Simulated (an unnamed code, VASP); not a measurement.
One calculation of In, two programs

The input INCAR:

```
SYSTEM = In
PREC = Accurate ; ENCUT = 600
EDIFF = 1E-6 ; ISMEAR = 0
SIGMA = 0.1 ; LREAL = .FALSE.
LASPH = .TRUE. ; NELM = 80
ALGO = Fast ; ISIF = 3
LWAVE = .FALSE. ; LCHARG = .FALSE.
GGA = PE ; IVDW = 12
IBRION = 2 ; NSW = 100
EDIFFG = -0.002
```

KPOINTS

```
regular mesh
0
G
  18 18 18
  0 0 0
```

File POSCAR:

```
In
1.0
   -1.6947072700      1.6947072700      2.2973723900
    1.6947072700     -1.6947072700      2.2973723900
    1.6947072700      1.6947072700     -2.2973723900
In
1
Direct
    0.0000000000      0.0000000000      0.0000000000
```

Input for the unnamed code:

```yaml
crystal:
  lattice:
    - [-1.69470727, 1.69470727, 2.29737239]
    - [1.69470727, -1.69470727, 2.29737239]
    - [1.69470727, 1.69470727, -2.29737239]
  atoms:
    - { symbol: In, position: [0.0, 0.0, 0.0] }
basis:
  ecutwfc: 420
kpoints:
  mp_grid: { grid: [18, 18, 18] }
hamiltonian:
  xc: pbe
  dispersion: d3bj
  pseudopotentials: { kind: paw, paw: { folder: soft_1 } }
scf:
  occupations: { method: gaussian, width: 0.1 }
output:
  forces: true
  stress: true
  eigenvalues: true
relax:
  adjacent_minimum: "off"
  f_tol: 0.002
  max_steps: 80
  cell: { stress_tol: 0.02 }
```

Alike in both runs: task relaxation of cell and atoms; functional PBE; dispersion D3(BJ); k mesh 18 × 18 × 18; occupations gaussian, width 0.1 eV; no spin polarisation.

|  | VASP | unnamed code |
| --- | --- | --- |
| version | VASP 6.6.1 | unnamed code |
| potentials or method | VASP PAW PBE potentials, release 64 (In_d) | scalar-relativistic, plane waves, PAW |
| plane-wave cutoff (eV) | 600 | 420 |
| valence electrons in the cell | 13 | 13 |

```csv
,VASP,unnamed code,unnamed code less VASP
"gap on the k mesh at the Fermi level, each at its own relaxed structure (eV)",none,none,-
relaxed volume (Å³/atom),26.09,26.09,+0.002
relaxed length of the cell vector where the two differ most in proportion (Å),3.329,3.329,+0.0002
```

A gap of «none» marks a metal or a gap that the smearing closes.

Time and hardware:

- unnamed code: 52 s of wall time on 2 threads of an Intel Xeon at 2.3 GHz, started by `dft run input.yaml --threads 2 --pin off --max-ram 6144MiB --backend cpu --events-out ev --progress --plain --runs-dir out`.

Each run was timed once on a shared host, so it is rough. The unnamed code's time covers its whole relaxation, of 7 steps. The unnamed code was a development build. These times show the scale of the cost.
